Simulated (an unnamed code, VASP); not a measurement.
## Two plane-wave programs on Si2W

```xyz
6
Lattice="0.0000 3.2026 0.0000 1.6011 1.6013 -3.9083 -4.8031 1.6013 -3.9082" Properties=species:S:1:pos:R:3 pbc="T T T"
Si    0.0001    3.2026   -5.2021
Si   -3.2020    3.2027   -5.2020
Si    0.0001    3.2027   -2.6144
Si   -3.2021    3.2026   -2.6144
W     0.0000    0.0000    0.0000
W    -1.6010    1.6013   -3.9082
```

Alike in both runs: functional PBEsol; k mesh 12 × 12 × 12; occupations gaussian, width 0.15 eV; no spin polarisation.

The unnamed code relaxed the structure, and its values are those at the end. VASP's run is a single point on that final structure, the one shown.

```csv
,VASP,unnamed code
version,VASP 6.6.1,unnamed code
potentials or method,"VASP PAW PBE potentials, release 64 (Si, W_sv)","scalar-relativistic, plane waves, PAW"
plane-wave cutoff (eV),520,420
valence electrons in the cell,44,44
```

|  | VASP | unnamed code | unnamed code less VASP |
| --- | --- | --- | --- |
| gap on the k mesh at the Fermi level (eV) | none | none | - |
| pressure (GPa) | 0.5 | 0.0 | -0.46 |

VASP's potentials were made for PBE, not for PBEsol. A gap of «none» marks a metal or a gap that the smearing closes.

Spin-orbit coupling is off throughout.

Time and hardware:

- unnamed code: 12 min of wall time on 2 threads of an Arm Neoverse V1, started by `dft run input.yaml --threads 2 --pin off --max-ram 5120MiB --backend cpu --events-out ev --progress --plain --runs-dir out`.

Each run was timed once on a host shared with other jobs, which can slow it. The unnamed code's time covers its whole relaxation, of 7 steps. The unnamed code was a development build. These times show the scale of the cost.
